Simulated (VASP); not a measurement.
Input of a VASP 6.6.1 run:

The input INCAR:

```
SYSTEM = InSbH2
PREC     = Accurate       ! precision mode
ENCUT    = 400            ! plane-wave cutoff, eV
EDIFF    = 1E-6           ! SCF threshold, eV
ISMEAR   = 0              ! smearing method
SIGMA    = 0.05           ! smearing width, eV
LREAL    = .FALSE.        ! projectors in reciprocal space
LASPH    = .TRUE.         ! aspherical terms in the spheres
NELM     = 120            ! most SCF steps
ALGO     = Normal         ! electronic algorithm
ISIF     = 2              ! what is computed and relaxed
LWAVE    = .FALSE.        ! write WAVECAR
LCHARG   = .FALSE.        ! write CHGCAR
LDIPOL   = .TRUE.       
IDIPOL   = 3            
DIPOL    = 0.5 0.5 0.282
GGA      = PE             ! functional
IVDW     = 12             ! dispersion correction
NBANDS   = 18             ! bands
GGA_COMPAT= .FALSE.      
NELMDL   = -8
```

Contents of KPOINTS:

```
Automatic mesh
0
G
  6 6 1
  0 0 0
```

POSCAR

```
InSbH2
1.0
    4.6453219063      0.0000000000      0.0000000000
   -2.3226609532      4.0229667796      0.0000000000
    0.0000000000      0.0000000000     18.7745581424
In Sb H
1 1 2
Direct
    0.3333333333      0.6666666667      0.2543100139
    0.6666666667      0.3333333333      0.2130542817
    0.0932147891      0.5466075972      0.3294116482
   -0.0932147891      0.4533924028      0.3294116482
```

Potentials or basis: VASP PAW PBE potentials, release 64 (In_d, Sb, H).

Launch:

```console
$ cat potpaw_PBE.64/In_d/POTCAR potpaw_PBE.64/Sb/POTCAR potpaw_PBE.64/H/POTCAR > POTCAR
$ mpirun -np 1 vasp_std > vasp.out
```

(1) What does it give for the largest force?

(2) Estimate the band gap on the k mesh.

(3) Estimate the dispersion energy per atom.

Results:

(1) 3.195 eV/Å.

(2) 0.16 eV (least direct gap 0.29 eV).

(3) -0.095 eV.

Caveat: spin-orbit coupling is left out, which moves the levels of the heavy elements.

Timing: the PBE+D3(BJ) single point behind this (4 atoms in its input) took 4.1 min of wall time on one MPI rank of Intel Xeon 8259CL. The host was shared, so the time is rough.
